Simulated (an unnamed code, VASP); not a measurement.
## Rh: VASP beside the unnamed code

```
CELL_PARAMETERS angstrom
4.25148 0.00000 0.00000
-2.12574 3.68189 0.00000
0.00000 0.00000 2.60598
ATOMIC_POSITIONS crystal
Rh 0.00000 0.00000 0.00000
Rh 0.33333 0.66667 0.50000
Rh 0.66667 0.33333 0.50000
```

Alike in both runs: functional LDA; k mesh 9 × 9 × 12; occupations fermi-dirac, width 0.1 eV; no spin polarisation.

The unnamed code relaxed the structure, and its values are those at the end. VASP's run is a single point on that final structure, the one shown.

```csv
,VASP,unnamed code
version,VASP 6.6.1,unnamed code
potentials or method,"VASP PAW LDA potentials, release 64 (Rh_pv), cutoff 520 eV","plane waves (420 eV) with PAW, scalar-relativistic"
valence electrons in the cell,45,51
```

VASP gave:

- pressure (GPa): 0.9

Q: What did the unnamed code give for the same quantities?

A: Pressure (GPa): 0.0.

LDA's correlation is that of Perdew and Zunger in VASP and of Perdew and Wang (1992) in the unnamed code. VASP's potentials hold 45 valence electrons a cell and the unnamed code's 51, so a difference there can come from the potentials and not from the codes.

Time and hardware:

|  | VASP | unnamed code |
| --- | --- | --- |
| wall time | not given | 16 s |
| run on | 1 core | 2 threads |
| processor | Intel Xeon Platinum 8559C (Emerald Rapids) | AMD EPYC 7R43 (Zen 3) |
| launch command | `mpirun -np 1 vasp_std > vasp.out` | not recorded |

Each time is that of a single run on a host shared with other jobs, which can slow it. The unnamed code's time covers its whole relaxation, of 5 steps. The unnamed code was a development build.
